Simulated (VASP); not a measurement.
Write the native input for VASP 6.6.1 that does the following.

- Task: single point
- Functional: PBEsol
- Potentials or basis: VASP PAW PBE potentials, release 64 (Gd, Rh_pv)
- Cutoff: 520 eV
- k mesh: 10 × 10 × 10
- Occupations: fermi-dirac, width 0.03 eV
- Spin: collinear spin, ferromagnetic start
- Starting moments: [7.0, 0.0] μB
- Dipole correction: no
- k mesh for the DOS: 15 × 15 × 15
- Occupations for the DOS: tetrahedron
- Further INCAR settings: ALGO = Normal; EDIFF = 1e-07

GdRh:

```
CELL_PARAMETERS angstrom
3.44795 0.00000 0.00000
0.00000 3.44795 0.00000
0.00000 0.00000 3.44795
ATOMIC_POSITIONS crystal
Gd 0.00000 0.00000 0.00000
Rh 0.50000 0.50000 0.50000
```

The input as run:

POSCAR

```
GdRh
1.0
    3.4479528200      0.0000000000      0.0000000000
    0.0000000000      3.4479528200      0.0000000000
    0.0000000000      0.0000000000      3.4479528200
Gd Rh
1 1
Direct
    0.0000000000      0.0000000000      0.0000000000
    0.5000000000      0.5000000000      0.5000000000
```

INCAR.step1

```
  ALGO = Normal
  EDIFF = 1E-7
  ENCUT = 520
  GGA = PS
  ISIF = 2
  ISMEAR = -1
  ISPIN = 2
  LASPH = T
  LCHARG = T
  LMAXMIX = 6
  LREAL = F
  LWAVE = F
  MAGMOM = 7 0
  NBANDS = 28
  NELM = 150
  PREC = Accurate
  SIGMA = 0.03
```

KPOINTS.step1

```
k-points
0
Gamma
  10 10 10
```

INCAR.step2

```
  ALGO = Normal
  EDIFF = 1E-7
  ENCUT = 520
  GGA = PS
  ICHARG = 11
  ISIF = 2
  ISMEAR = -5
  ISPIN = 2
  LASPH = T
  LCHARG = F
  LMAXMIX = 6
  LORBIT = 11
  LREAL = F
  LWAVE = F
  MAGMOM = 7 0
  NEDOS = 2001
  NELM = 150
  PREC = Accurate
  SIGMA = 0.03
```

KPOINTS.step2

```
k-points
0
Gamma
  15 15 15
```

Potentials or basis: VASP PAW PBE potentials, release 64 (Gd, Rh_pv).

Command:

```bash
$ cat potpaw_PBE.64/Gd/POTCAR potpaw_PBE.64/Rh_pv/POTCAR > POTCAR
$ cp INCAR.step1 INCAR
$ cp KPOINTS.step1 KPOINTS
$ mpirun -np 1 vasp_std > vasp.out
$ cp INCAR.step2 INCAR
$ cp KPOINTS.step2 KPOINTS
$ mpirun -np 1 vasp_std > vasp.out
```

It gave:

The net moment is 6.99 μB per cell, the site moments are Gd +6.82; Rh -0.10 μB and the valence electrons inside the program's atomic spheres are Gd 15.23; Rh 13.82.

Run time: 4.9 min on 1 thread of AMD EPYC 9R45 96-Core Processor (Zen 5), with other jobs on the host, peak memory 0.3 GiB.
